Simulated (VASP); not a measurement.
Set up this calculation in VASP 6.6.1, as the native input.

| Quantity | Value |
| --- | --- |
| Task | single point |
| Functional | r2SCAN |
| Potentials or basis | VASP PAW PBE potentials, release 64 (Ti_sv) |
| Cutoff | 520 eV |
| k mesh | 20 × 20 × 20 |
| Occupations | gaussian, width 0.15 eV |
| Spin | no spin polarisation |
| Dipole correction | no |
| Further INCAR settings | ALGO = Normal; EDIFF = 1e-06; NBANDS = 12 |

Ti:

```
Ti
1.0
    -1.64100    1.64100    1.72305
     1.64100   -1.64100    1.72305
     1.64100    1.64100   -1.72305
Ti
1
Direct
  0.00000 0.00000 0.00000
```

This cell differs from its parent crystal: strain +0.000 along x and y, +0.050 along z.

These files were run (other wordings do the same):

POSCAR

```
Ti
1.0
   -1.6410000000      1.6410000000      1.7230500000
    1.6410000000     -1.6410000000      1.7230500000
    1.6410000000      1.6410000000     -1.7230500000
Ti
1
Direct
    0.0000000000      0.0000000000      0.0000000000
```

INCAR.step1

```
SYSTEM = Ti
PREC     = Accurate       ! precision mode
ENCUT    = 520            ! plane-wave cutoff, eV
ISMEAR   = 0              ! smearing method
SIGMA    = 0.15           ! smearing width, eV
LREAL    = .False.        ! projectors in reciprocal space
LASPH    = .True.         ! aspherical terms in the spheres
NELM     = 100            ! most SCF steps
NBANDS   = 12             ! bands
GGA      = PE             ! functional
ALGO     = Normal         ! electronic algorithm
EDIFF    = 1E-4           ! SCF threshold, eV
LWAVE    = .True.         ! write WAVECAR
LCHARG   = .False.        ! write CHGCAR
```

INCAR.step2

```
SYSTEM = Ti
PREC     = Accurate       ! precision mode
ENCUT    = 520            ! plane-wave cutoff, eV
EDIFF    = 1E-6           ! SCF threshold, eV
ISMEAR   = 0              ! smearing method
SIGMA    = 0.15           ! smearing width, eV
LREAL    = .False.        ! projectors in reciprocal space
LASPH    = .True.         ! aspherical terms in the spheres
NELM     = 100            ! most SCF steps
ALGO     = Normal         ! electronic algorithm
ISIF     = 2              ! what is computed and relaxed
LWAVE    = .False.        ! write WAVECAR
LCHARG   = .False.        ! write CHGCAR
METAGGA  = R2SCAN         ! meta-GGA
LMIXTAU  = .True.       
NBANDS   = 12             ! bands
ISTART   = 1
```

KPOINTS

```
Automatic mesh
0
Gamma
  20 20 20
  0 0 0
```

Potentials or basis: VASP PAW PBE potentials, release 64 (Ti_sv).

Run with:

```sh
$ cat potpaw_PBE.64/Ti_sv/POTCAR > POTCAR
$ cp INCAR.step1 INCAR
$ mpirun -np 1 vasp_std > vasp.out
$ cp INCAR.step2 INCAR
$ mpirun -np 1 vasp_std > vasp.out
```

It gave:

* Pressure: -7.1 GPa
* Band gap on the k mesh: zero (bands 6 and 7 overlap by 1.65 eV)

Caveat: the cell differs from its parent crystal (strain +0.000 along x and y, +0.050 along z); the cell stands under tension; the PAW data sets were made with another functional, which shifts forces and pressure a little.

Run time: 13 min on 1 thread of AMD EPYC 7R43 64-Core Processor (Zen 3), with other jobs on the host, peak memory 0.22 GiB.
